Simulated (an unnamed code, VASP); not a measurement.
# TiAl: VASP beside the unnamed code

```
Ti Al
1.0
     2.86635    0.00000    0.00000
     0.00000    2.95226    0.00000
     0.00000    0.00000    3.12409
Ti Al
1 1
Direct
  0.00000 0.00000 0.00000
  0.50000 0.50000 0.50000
```

Change from the starting cell: normal strain along x -0.0825, normal strain along y -0.0550.

Alike in both runs: task single point; functional LDA; k mesh 14 × 14 × 14; occupations gaussian, width 0.15 eV; no spin polarisation.

|  | VASP | unnamed code |
| --- | --- | --- |
| version | VASP 6.6.1 | unnamed code |
| potentials or method | VASP PAW LDA potentials, release 64 (Ti_sv, Al), cutoff 520 eV | scalar-relativistic, plane waves, PAW |
| valence electrons in the cell | 15 | 15 |

The unnamed code gave:

- gap on the k mesh at the Fermi level (eV): none
- pressure (GPa): 23.9
- traceless stress, the component that is largest in VASP (GPa): 4.17

Problem. Estimate VASP's values.

Solution. gap on the k mesh at the Fermi level (eV): none; pressure (GPa): 24.1; traceless stress, the component that is largest in VASP (GPa): 4.19.

LDA's correlation is that of Perdew and Zunger in VASP and of Perdew and Wang (1992) in the unnamed code. A gap of «none» marks a metal or a gap that the smearing closes.

How long it took:

- unnamed code: 4.5 s of wall time on 1 thread of an AMD EPYC 9R45 (Zen 5), started by `dft run input.yaml --threads 1 --pin off --max-ram 2048MiB --backend cpu --events-out ev --progress --plain --runs-dir out`.

Each run was timed once on a host shared with other jobs, which can slow it. A run may also have computed things that aren't shown. The unnamed code was a development build. These times show the scale of the cost.
